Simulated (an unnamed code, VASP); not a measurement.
CaPb3S4: VASP beside the unnamed code

POSCAR

```
CaPb3S4
1.0
    5.9814199957      0.0000000000      0.0000000000
    0.0000000000      5.9814199957      0.0000000000
    0.0000000000      0.0000000000      5.9814199957
Pb S Ca
3 4 1
Direct
    0.5000000000      0.0000000000      0.0000000000
    0.0000000000      0.5000000000      0.0000000000
    0.0000000000      0.0000000000      0.5000000000
    0.0000000000      0.5000000000      0.5000000000
    0.5000000000      0.0000000000      0.5000000000
    0.5000000000      0.5000000000      0.0000000000
    0.0000000000      0.0000000000      0.0000000000
    0.5000000000      0.5000000000      0.5000000000
```

INCAR.step1

```
SYSTEM = CaPb3S4
PREC = Accurate
ENCUT = 520
ISMEAR = 0
SIGMA = 0.01
LREAL = .FALSE.
LASPH = .TRUE.
NELM = 60
NBANDS = 48
GGA = PE
ALGO = Normal
EDIFF = 1E-4
LWAVE = .TRUE.
LCHARG = .FALSE.
```

INCAR.step2

```
SYSTEM = CaPb3S4
PREC = Accurate
ENCUT = 520
EDIFF = 1E-6
ISMEAR = 0
SIGMA = 0.01
LREAL = .FALSE.
LASPH = .TRUE.
NELM = 60
ALGO = Normal
ISIF = 2
LWAVE = .FALSE.
LCHARG = .TRUE.
METAGGA = R2SCAN
LMIXTAU = .TRUE.
LELF = .TRUE.
LVHAR = .TRUE.
NBANDS = 48
ISTART = 1
```

File KPOINTS:

```
Automatic mesh
0
G
  4 4 4
  0 0 0
```

Input for the unnamed code:

```yaml
crystal:
  lattice:
    - [5.9814199957, 0.0, 0.0]
    - [0.0, 5.9814199957, 0.0]
    - [0.0, 0.0, 5.9814199957]
  atoms:
    - { symbol: Pb, position: [0.5, 0.0, 0.0] }
    - { symbol: S, position: [0.0, 0.5, 0.5] }
    - { symbol: Pb, position: [0.0, 0.5, 0.0] }
    - { symbol: S, position: [0.5, 0.0, 0.5] }
    - { symbol: Pb, position: [0.0, 0.0, 0.5] }
    - { symbol: S, position: [0.5, 0.5, 0.0] }
    - { symbol: Ca, position: [0.5, 0.5, 0.5] }
    - { symbol: S, position: [0.0, 0.0, 0.0] }
kpoints:
  mp_grid: { grid: [4, 4, 4] }
hamiltonian:
  xc: r2scan
scf:
  occupations: { method: fixed }
  n_extra_bands: 6
output:
  forces: true
  stress: true
  eigenvalues: true
```

Alike in both runs: task single point; functional r2SCAN; k mesh 4 × 4 × 4; no spin polarisation.

|  | VASP | unnamed code |
| --- | --- | --- |
| version | VASP 6.6.1 | unnamed code |
| potentials or method | VASP PAW PBE potentials, release 64 (Pb_d, S, Ca_sv) | plane waves, PAW |
| plane-wave cutoff (eV) | 520 | 500 |
| occupations | gaussian, width 0.01 eV | fixed |
| valence electrons in the cell | 76 | 76 |

```tsv
	VASP	unnamed code	unnamed code less VASP
gap on the k mesh at the Fermi level (eV)	0.79	0.78	-0.009
pressure (GPa)	-1.6	-1.6	-0.02
```

VASP's potentials were made for PBE, not for r2SCAN.

Neither program's run includes spin-orbit coupling.

Time and hardware:

|  | VASP | unnamed code |
| --- | --- | --- |
| wall time | not given | 7.1 s |
| run on | 1 core | 2 threads |
| processor | virtual AMD Turin | Arm Neoverse V2 |
| launch command | `mpirun -np 1 vasp_std > vasp.out` | `dft run input.yaml --threads 2 --pin off --max-ram 3686MiB --backend cpu --events-out ev --progress --plain --runs-dir out` |

Each time is that of a single run on a shared host, so it is rough. A time includes anything else that the run computed. The unnamed code was a development build.
